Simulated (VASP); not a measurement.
Set up this calculation in VASP 6.6.1, as the native input.

- Task: single point
- Functional: PBE
- Potentials or basis: VASP PAW PBE potentials, release 64 (Nd_3, Zr_sv, S), 4f in core
- Cutoff: 500 eV
- k mesh: 7 × 7 × 7
- Occupations: gaussian, width 0.2 eV
- Spin: no spin polarisation
- Dipole correction: no
- Further INCAR settings: ALGO = Normal; EDIFF = 1e-06; NBANDS = 26

The structure of NdZrS2 lies in POSCAR:

```
NdZrS2
1.0
   -1.8212538760      1.8212538760      6.6178072541
    1.8212538760     -1.8212538760      6.6178072541
    1.8212538760      1.8212538760     -6.6178072541
Nd Zr S
1 1 2
Direct
    0.0000000000      0.0000000000      0.0000000000
    0.2500000000      0.7500000000      0.5000000000
    0.3822702433      0.3822702433      0.0000000000
    0.6177297567      0.6177297567      0.0000000000
```

The cell was generated, and may not be a known phase.

The input as run:

INCAR

```
PREC = Accurate
ENCUT = 500
EDIFF = 1E-6
ISMEAR = 0
SIGMA = 0.2
LREAL = F
LASPH = T
NELM = 200
ALGO = Normal
ISIF = 2
LWAVE = F
LCHARG = F
GGA = PE
NBANDS = 26
GGA_COMPAT = F
LMAXMIX = 6
```

KPOINTS

```
Automatic mesh
0
Gamma
  7 7 7
```

Potentials or basis: VASP PAW PBE potentials, release 64 (Nd_3, Zr_sv, S), 4f in core.

Launch:

```bash
$ cat potpaw_PBE.64/Nd_3/POTCAR potpaw_PBE.64/Zr_sv/POTCAR potpaw_PBE.64/S/POTCAR > POTCAR
$ mpirun -np 1 vasp_std > vasp.out
```

Results of the run:

```json
{"Pressure": "0.1 GPa", "Largest force": "0.040 eV/Å", "Band gap on the k mesh": "zero (an odd number of electrons rules out a gap without spin polarisation)"}
```

Caveat: spin-orbit coupling is left out, which moves the levels of the heavy elements; the 4f electrons are frozen in the core, so they carry no moment and show no levels; an odd number of electrons without spin polarisation forces a metal; a magnetic or distorted state may lie lower; the run has no spin polarisation.

Wall time 3.3 min on 1 thread of AMD EPYC 9R45 96-Core Processor (Zen 5) (shared host), peak memory 0.4 GiB.
